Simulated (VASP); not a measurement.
Write the native input for VASP 6.6.1 that does the following.

* Task: relaxation of the atoms
* Functional: PBEsol
* Potentials or basis: VASP PAW PBE potentials, release 64 (Mg, O)
* Cutoff: 520 eV
* k mesh: 6 × 6 × 6
* Occupations: gaussian, width 0.02 eV
* Spin: no spin polarisation
* Dipole correction: no
* Further INCAR settings: ALGO = Normal; EDIFF = 1e-06; IBRION = 2; EDIFFG = -0.01; NSW = 50

The structure of MgO2 lies in POSCAR:

```
MgO2
1.0
    4.7420105592      0.0000000000      0.0000000000
    0.0000000000      4.7420105592      0.0000000000
    0.0000000000      0.0000000000      4.7420105592
Mg O
4 8
Direct
    0.0000000000      0.5000000000      0.5000000000
    0.5000000000      0.5000000000      0.0000000000
    0.5000000000      0.0000000000      0.5000000000
    0.0000000000      0.0000000000      0.0000000000
    0.4110976295      0.0889023705      0.9110976295
    0.0889023705      0.9110976295      0.4110976295
    0.9110976295      0.4110976295      0.0889023705
    0.5889023705      0.5889023705      0.5889023705
    0.4110976295      0.4110976295      0.4110976295
    0.0889023705      0.5889023705      0.9110976295
    0.9110976295      0.0889023705      0.5889023705
    0.5889023705      0.9110976295      0.0889023705
```

The input as run:

INCAR

```
SYSTEM = MgO2
PREC     = Accurate       ! precision mode
ENCUT    = 520            ! plane-wave cutoff, eV
EDIFF    = 1E-6           ! SCF threshold, eV
ISMEAR   = 0              ! smearing method
SIGMA    = 0.02           ! smearing width, eV
LREAL    = .False.        ! projectors in reciprocal space
LASPH    = .True.         ! aspherical terms in the spheres
NELM     = 60             ! most SCF steps
ALGO     = Normal         ! electronic algorithm
ISIF     = 2              ! what is computed and relaxed
LWAVE    = .False.        ! write WAVECAR
LCHARG   = .False.        ! write CHGCAR
GGA      = PS             ! functional
IBRION   = 2              ! ionic algorithm
NSW      = 50             ! ionic steps
EDIFFG   = -0.01          ! ionic threshold
```

KPOINTS

```
Automatic mesh
0
Gamma
  6 6 6
  0 0 0
```

Potentials or basis: VASP PAW PBE potentials, release 64 (Mg, O).

Command:

```sh
$ cat potpaw_PBE.64/Mg/POTCAR potpaw_PBE.64/O/POTCAR > POTCAR
$ mpirun -np 1 vasp_std > vasp.out
```

It gave:

The energy gained by relaxing is 1.3 meV/atom and the ionic steps are 3. The pressure after relaxing is 9.3 GPa and the band gap on the k mesh is 4.10 eV (least direct gap 4.24 eV).

Caveat: the PAW data sets were made with another functional, which shifts forces and pressure a little.

Wall time 3.4 min on 1 thread of Intel Xeon 8481C (shared host), peak memory 0.24 GiB.
